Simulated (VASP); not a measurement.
# Li2S (Fm-3m) in VASP: a series of runs

Li2S is run at these levels: PBEsol; tasks: single point.

All numbers are computed with VASP 6.6.1; they aren't measurements. Logs are shortened: lines on timing, memory, paths and dates and some standing lists are left out, and cuts for length are marked.

### 1 The cell of the first run

Symmetry: Fm-3m, No. 225, cubic system. The conventional cell has a = 5.573 Å, b = 5.573 Å, c = 5.573 Å, α = 90.00°, β = 90.00°, γ = 90.00°. Within 3.2 Å of S (site symmetry m-3m) lie 8 Li at 2.41 Å. Within 3.2 Å of Li (site symmetry -43m) lie 4 S at 2.41 Å and 6 Li at 2.79 Å.

### 2 Single point, PBEsol

INCAR reads:

```
SYSTEM = Li2S
  PREC = Accurate
  ENCUT = 750
  EDIFF = 1E-6
  ISMEAR = -1
  SIGMA = 0.05
  LREAL = .FALSE.
  LASPH = .TRUE.
  NELM = 120
  ALGO = Normal
  ISIF = 2
  LWAVE = .FALSE.
  LCHARG = .FALSE.
  GGA = PS
  NBANDS = 13
  GGA_COMPAT = .FALSE.
```

KPOINTS reads:

```
Automatic mesh
0
G
  8 8 8
  0 0 0
```

POSCAR reads:

```
Li2S
1.0
    0.0000000000      2.7864326862      2.7864326862
    2.7864326862      0.0000000000      2.7864326862
    2.7864326862      2.7864326862      0.0000000000
S Li
1 2
Direct
    0.0000000000      0.0000000000      0.0000000000
    0.7500000000      0.7500000000      0.7500000000
    0.2500000000      0.2500000000      0.2500000000
```

Potentials or basis: VASP PAW PBE potentials, release 64 (S, Li_sv).

Launch:

```sh
$ cat potpaw_PBE.64/S/POTCAR potpaw_PBE.64/Li_sv/POTCAR > POTCAR
$ mpirun -np 1 vasp_std > vasp.out
```

OUTCAR:

```text
SYSTEM = Li2S
   PREC = Accurate
   ENCUT = 750
   EDIFF = 1E-6
   ISMEAR = -1
   LREAL = .FALSE.
   LASPH = .TRUE.
   NELM = 120
   ISIF = 2
   GGA = PS

 ion  position               nearest neighbor table
   1  0.000  0.000  0.000-   2 2.41   2 2.41   2 2.41   2 2.41   3 2.41   3 2.41   3 2.41   3 2.41

   2  0.750  0.750  0.750-   1 2.41   1 2.41   1 2.41   1 2.41
   3  0.250  0.250  0.250-   1 2.41   1 2.41   1 2.41   1 2.41

  LATTYP: Found a face centered cubic cell.
 ALAT       =     5.5728653724

  Lattice vectors:

 A1 = (   0.0000000000,   2.7864326862,   2.7864326862)
 A2 = (   2.7864326862,   0.0000000000,   2.7864326862)
 A3 = (   2.7864326862,   2.7864326862,   0.0000000000)

Analysis of symmetry for initial positions (statically):
=====================================================================
 Subroutine PRICEL returns:
 Original cell was already a primitive cell.

 Routine SETGRP: Setting up the symmetry group for a
 face centered cubic supercell.

 Subroutine GETGRP returns: Found 48 space group operations
 (whereof 48 operations were pure point group operations)
 out of a pool of 48 trial point group operations.

The static configuration has the point symmetry O_h .

Analysis of symmetry for dynamics (positions and initial velocities):
=====================================================================
 Subroutine PRICEL returns:
 Original cell was already a primitive cell.

 Routine SETGRP: Setting up the symmetry group for a
 face centered cubic supercell.

 Subroutine GETGRP returns: Found 48 space group operations
 (whereof 48 operations were pure point group operations)
 out of a pool of 48 trial point group operations.

The dynamic configuration has the point symmetry O_h .

 Subroutine INISYM returns: Found 48 space group operations
 (whereof 48 operations are pure point group operations),
 and found     1 'primitive' translations

----------------------------------------------------------------------------------------

                                     Primitive cell

  volume of cell :      43.2689

  direct lattice vectors                    reciprocal lattice vectors
     0.000000000  2.786432686  2.786432686    -0.179440904  0.179440904  0.179440904
     2.786432686  0.000000000  2.786432686     0.179440904 -0.179440904  0.179440904
     2.786432686  2.786432686  0.000000000     0.179440904  0.179440904 -0.179440904

  length of vectors
     3.940610895  3.940610895  3.940610895     0.310800763  0.310800763  0.310800763

  position of ions in fractional coordinates (direct lattice)
     0.000000000  0.000000000  0.000000000
     0.750000000  0.750000000  0.750000000
     0.250000000  0.250000000  0.250000000

  ion indices of the primitive-cell ions
   primitive index   ion index
                 1           1
                 2           2
                 3           3

----------------------------------------------------------------------------------------

 KPOINTS: Automatic mesh

Automatic generation of k-mesh.
 Grid dimensions read from file:
 generate k-points for:    8    8    8

 Generating k-lattice:

  Cartesian coordinates                     Fractional coordinates (reciprocal lattice)
    -0.022430113  0.022430113  0.022430113     0.125000000  0.000000000  0.000000000
     0.022430113 -0.022430113  0.022430113     0.000000000  0.125000000  0.000000000
     0.022430113  0.022430113 -0.022430113     0.000000000  0.000000000  0.125000000

  Length of vectors
     0.038850095  0.038850095  0.038850095

  Shift w.r.t. Gamma in fractional coordinates (k-lattice)
     0.000000000  0.000000000  0.000000000

 Subroutine IBZKPT returns following result:
 ===========================================

 Found     29 irreducible k-points:

 Following reciprocal coordinates:
            Coordinates               Weight
  0.000000  0.000000  0.000000      1.000000
  0.125000  0.000000  0.000000      8.000000
  0.250000  0.000000  0.000000      8.000000
  0.375000  0.000000  0.000000      8.000000
  0.500000  0.000000  0.000000      4.000000
  0.125000  0.125000  0.000000      6.000000
[... 16 lines left out ...]
  0.500000  0.250000  0.125000     48.000000
 -0.375000  0.250000  0.125000     24.000000
 [... further k-points ...]
   k-points           NKPTS =     29   k-points in BZ     NKDIM =     29   number of bands    NBANDS=     13
   number of dos      NEDOS =    301   number of ions     NIONS =      3
   total plane-waves  NPLWV =  46656
   dimension x,y,z NGX =    36 NGY =   36 NGZ =   36
   dimension x,y,z NGXF=    72 NGYF=   72 NGZF=   72
   ions per type =               1   2
   NGX,Y,Z   is equivalent  to a cutoff of  15.19, 15.19, 15.19 a.u.
   NGXF,Y,Z  is equivalent  to a cutoff of  30.38, 30.38, 30.38 a.u.
 SYSTEM =  Li2S
   PREC   = accura    normal or accurate (medium, high low for compatibility)
   ISTART =      0    job   : 0-new  1-cont  2-samecut
   ICHARG =      2    charge: 1-file 2-atom 10-const
   ISPIN  =      1    spin polarized calculation?
   LNONCOLLINEAR =      F non collinear calculations
   LSORBIT =      F    spin-orbit coupling
   LASPH  =      T    aspherical Exc in radial PAW
   ENCUT  =  750.0 eV  55.12 Ry    7.42 a.u.   8.80  8.80  8.80*2*pi/ulx,y,z
   NELM   =    120;   NELMIN=  2; NELMDL= -5     # of ELM steps
   EDIFF  = 0.1E-05   stopping-criterion for ELM
   LREAL  =      F    real-space projection
   EDIFFG = 0.1E-04   stopping-criterion for IOM
   NSW    =      0    number of steps for IOM
   IBRION =     -1    ionic relax: 0-MD 1-quasi-New 2-CG
   NFREE  =      0    steps in history (QN), initial steepest desc. (CG)
   ISIF   =      2    stress and relaxation
   ISYM   =      2    0-nonsym 1-usesym 2-fastsym
   POTIM  = 0.5000    time-step for ionic-motion
   TEBEG  =    0.0;   TEEND  =   0.0 temperature during run
   PSTRESS=    0.0 pullay stress
   NELECT =      12.0000    total number of electrons
   NUPDOWN=      -1.0000    fix difference up-down
   EMIN   =  10.00;   EMAX   =-10.00  energy-range for DOS
   EFERMI =   0.00;   METHOD = LEGACY
   ISMEAR =    -1;   SIGMA  =   0.05  broadening in eV -4-tet -1-fermi 0-gaus
   EFERMI_NEDOS =   21; number of points for ismear=-14 and -15
   IALGO  =     38    algorithm
   IMIX   =      4    mixing-type and parameters
     AMIX     =   0.40;   BMIX     =  1.00
     AMIX_MAG =   1.60;   BMIX_MAG =  1.00
  volume/ion in A,a.u.               =      14.42        97.33
  Fermi-wavevector in a.u.,A,eV,Ry     =   1.067604  2.017478 15.507613  1.139777
  Thomas-Fermi vector in A             =   2.203225
   LORBIT       =      0    0 simple, 1 ext, 2 COOP (PROOUT), +10 PAW based schemes
   GGA     = PS    functional components
   LHFCALC =     F    Hartree Fock is set to
   AEXX    =    0.0000 exact exchange contribution
   IVDW    =     0    specifies the selected vdW correction
   LEPSILON=     F    determine dielectric tensor
   LRPA    =     F    only Hartree local field effects (RPA)
 non-spin polarized calculation
  energy-cutoff  :      750.00
  volume of cell :       43.27
 maximum number of plane-waves:      2044
   NGX = 17   NGY = 17   NGZ = 17

 number of electron      11.9999997 magnetization

 Free energy of the ion-electron system (eV)
  ---------------------------------------------------
  ext. energy  EPLUGINS =         0.00000000
  ---------------------------------------------------
  free energy    TOTEN  =       -12.36393611 eV

  energy without entropy =      -12.36393611  energy(sigma->0) =      -12.36393611

 E-fermi :   2.8803     XC(G=0):  -8.8950

 val. band max:        1.8373327043   @ k =   0.0000   0.0000   0.0000
 cond. band min:       5.0044888324   @ k =   0.5000   0.5000   0.0000
 fundamental gap:      3.1671561282
 Fermi energy:         2.8802762241

 k-point     1 :       0.0000    0.0000    0.0000
  band No.  band energies     occupation
      1     -41.5423      2.00000
      2     -41.4830      2.00000
      3      -9.3683      2.00000
      4       1.8373      2.00000
      5       1.8373      2.00000
      6       1.8373      2.00000
      7       6.2809      0.00000
      8       8.0070      0.00000
      9       8.0070      0.00000
     10       8.0070      0.00000
     11      13.1449      0.00000
     12      13.1449      0.00000
     13      14.4371      0.00000

 k-point     2 :       0.1250    0.0000    0.0000
  band No.  band energies     occupation
      1     -41.5398      2.00000
      2     -41.4851      2.00000
      3      -9.3044      2.00000
      4       1.1791      2.00000
      5       1.7379      2.00000
      6       1.7379      2.00000
      7       6.7185      0.00000
      8       8.2603      0.00000
      9       8.2603      0.00000
     10       8.4222      0.00000
     11      12.1306      0.00000
     12      12.1306      0.00000
     13      14.6182      0.00000

 k-point     3 :       0.2500    0.0000    0.0000
  band No.  band energies     occupation
      1     -41.5329      2.00000
      2     -41.4911      2.00000
      3      -9.1395      2.00000
      4      -0.0146      2.00000
      5       1.5251      2.00000
      6       1.5251      2.00000
      7       7.3751      0.00000
      8       8.5963      0.00000
      9       8.5963      0.00000
     10       9.3845      0.00000
     11      11.7648      0.00000
     12      11.7648      0.00000
     13      15.1619      0.00000
[... 305 lines left out ...]
 k-point    23 :       0.5000    0.2500    0.1250
  band No.  band energies     occupation
      1     -41.5203      2.00000
      2     -41.5022      2.00000
      3      -8.8637      2.00000
      4      -0.7389      2.00000
      5       0.4867      2.00000
      6       0.9918      2.00000
      7       7.5337      0.00000
      8       8.7123      0.00000
      9       9.9411      0.00000
     10      10.4294      0.00000
     11      12.0558      0.00000
     12      14.5521      0.00000
     13      15.9648      0.00000

 k-point    24 :      -0.3750    0.2500    0.1250
  band No.  band energies     occupation
      1     -41.5111      2.00000
      2     -41.5111      2.00000
      3      -8.7967      2.00000
      4      -0.9972      2.00000
      5       0.4720      2.00000
      6       0.8250      2.00000
      7       7.6395      0.00000
      8       8.5928      0.00000
      9      10.3516      0.00000
     10      11.0302      0.00000
     11      12.4036      0.00000
     12      13.7911      0.00000
     13      15.5837      0.00000

 [... further k-points ...]

------------------------ aborting loop because EDIFF is reached ----------------------------------------

  FORCE on cell =-STRESS in cart. coord.  units (eV):
  Direction    XX          YY          ZZ          XY          YZ          ZX
  --------------------------------------------------------------------------------------
  -------------------------------------------------------------------------------------
  Total        0.5334371      0.5334371      0.5334371      0.0000000     -0.0000000     -0.0000000
  in kB       19.7523201     19.7523201     19.7523201      0.0000000     -0.0000000     -0.0000000
  external PRESSURE =      19.7523201 kB  Pullay stress =       0.0000000 kB

 VOLUME and BASIS-vectors are now :
 -----------------------------------------------------------------------------
  energy-cutoff  :      750.00
  volume of cell :       43.27
      direct lattice vectors                 reciprocal lattice vectors
     0.000000000  2.786432686  2.786432686    -0.179440904  0.179440904  0.179440904
     2.786432686  0.000000000  2.786432686     0.179440904 -0.179440904  0.179440904
     2.786432686  2.786432686  0.000000000     0.179440904  0.179440904 -0.179440904

 POSITION                                       TOTAL-FORCE (eV/Angst)
 -----------------------------------------------------------------------------------
      0.00000      0.00000      0.00000         0.000000      0.000000     -0.000000
      4.17965      4.17965      4.17965         0.000000      0.000000      0.000000
      1.39322      1.39322      1.39322        -0.000000     -0.000000      0.000000
 -----------------------------------------------------------------------------------
    total drift:                                0.000000      0.000000      0.000000

  FREE ENERGIE OF THE ION-ELECTRON SYSTEM (eV)
  ---------------------------------------------------
  free  energy   TOTEN  =       -12.3639361109 eV

  energy  without entropy=      -12.3639361109  energy(sigma->0) =      -12.36393611
```

It took 20 s on 1 thread of Intel Xeon Platinum 8259CL at 2.50GHz (Skylake/Cascade Lake), shared host; peak memory 0.2 GiB.

What came out:

* Free energy: -12.3639 eV
* Pressure: 2.0 GPa
* Band gap on the k mesh: 3.17 eV, indirect (least direct gap 4.44 eV)

Caveat: the PAW data sets were made with another functional, which shifts forces and pressure a little.

### 3 Single point, PBEsol (volume scaled by 0.94)

INCAR reads:

```
PREC = Accurate ; ENCUT = 750
EDIFF = 1E-6 ; ISMEAR = -1
SIGMA = 0.05 ; LREAL = False
LASPH = True ; NELM = 120
ALGO = Normal ; ISIF = 2
LWAVE = False ; LCHARG = True
GGA = PS ; LELF = True
LVHAR = True ; NBANDS = 13
GGA_COMPAT = False
```

KPOINTS reads:

```
Automatic mesh
0
Gamma
  8 8 8
```

POSCAR is that of step 2.

Potentials or basis: VASP PAW PBE potentials, release 64 (S, Li_sv).

Launch:

```sh
$ cat potpaw_PBE.64/S/POTCAR potpaw_PBE.64/Li_sv/POTCAR > POTCAR
$ mpirun -np 1 vasp_std > vasp.out
```

OUTCAR:

```text
PREC = Accurate
   ENCUT = 750
   EDIFF = 1E-6
   ISMEAR = -1
   LREAL = False
   LASPH = True
   NELM = 120
   ISIF = 2
   GGA = PS

 ion  position               nearest neighbor table
   1  0.000  0.000  0.000-   2 2.41   2 2.41   2 2.41   2 2.41   3 2.41   3 2.41   3 2.41   3 2.41

   2  0.750  0.750  0.750-   1 2.41   1 2.41   1 2.41   1 2.41
   3  0.250  0.250  0.250-   1 2.41   1 2.41   1 2.41   1 2.41

  LATTYP: Found a face centered cubic cell.
 ALAT       =     5.5728653724
[... 576 lines left out ...]

  FORCE on cell =-STRESS in cart. coord.  units (eV):
  Direction    XX          YY          ZZ          XY          YZ          ZX
  --------------------------------------------------------------------------------------
  -------------------------------------------------------------------------------------
  Total        0.5334371      0.5334371      0.5334371      0.0000000     -0.0000000     -0.0000000
  in kB       19.7523201     19.7523201     19.7523201      0.0000000     -0.0000000     -0.0000000
  external PRESSURE =      19.7523201 kB  Pullay stress =       0.0000000 kB

 VOLUME and BASIS-vectors are now :
 -----------------------------------------------------------------------------
  energy-cutoff  :      750.00
  volume of cell :       43.27
      direct lattice vectors                 reciprocal lattice vectors
     0.000000000  2.786432686  2.786432686    -0.179440904  0.179440904  0.179440904
     2.786432686  0.000000000  2.786432686     0.179440904 -0.179440904  0.179440904
     2.786432686  2.786432686  0.000000000     0.179440904  0.179440904 -0.179440904

 POSITION                                       TOTAL-FORCE (eV/Angst)
 -----------------------------------------------------------------------------------
      0.00000      0.00000      0.00000         0.000000      0.000000     -0.000000
      4.17965      4.17965      4.17965         0.000000      0.000000      0.000000
      1.39322      1.39322      1.39322        -0.000000     -0.000000      0.000000
 -----------------------------------------------------------------------------------
    total drift:                                0.000000      0.000000      0.000000

  FREE ENERGIE OF THE ION-ELECTRON SYSTEM (eV)
  ---------------------------------------------------
  free  energy   TOTEN  =       -12.3639361109 eV

  energy  without entropy=      -12.3639361109  energy(sigma->0) =      -12.36393611
```

stdout:

```text
POSCAR found type information on POSCAR S Li
 POSCAR found :  2 types and       3 ions
 scaLAPACK will be used
 -----------------------------------------------------------------------------
|                                                                             |
|                                                                             |
|     You enforced a specific xc type in the INCAR file but a different       |
|     I HOPE YOU KNOW WHAT YOU ARE DOING!                                     |
|                                                                             |
 -----------------------------------------------------------------------------

 LDA part: xc-table for (Slater+PW92), standard interpolation
 POSCAR, INCAR and KPOINTS ok, starting setup
 FFT: planning ... GRIDC
 FFT: planning ... GRID_SOFT
 FFT: planning ... GRID
 WAVECAR not read
 entering main loop
```

Wall time 13 s (1 thread of Intel Xeon 6975P-C (Granite Rapids), shared host); peak memory 0.19 GiB.

Results:

- Free energy: -12.3639 eV
- Pressure: 2.0 GPa
- Band gap on the k mesh: 3.17 eV, indirect (least direct gap 4.44 eV)

Caveat: the PAW data sets were made with another functional, which shifts forces and pressure a little.
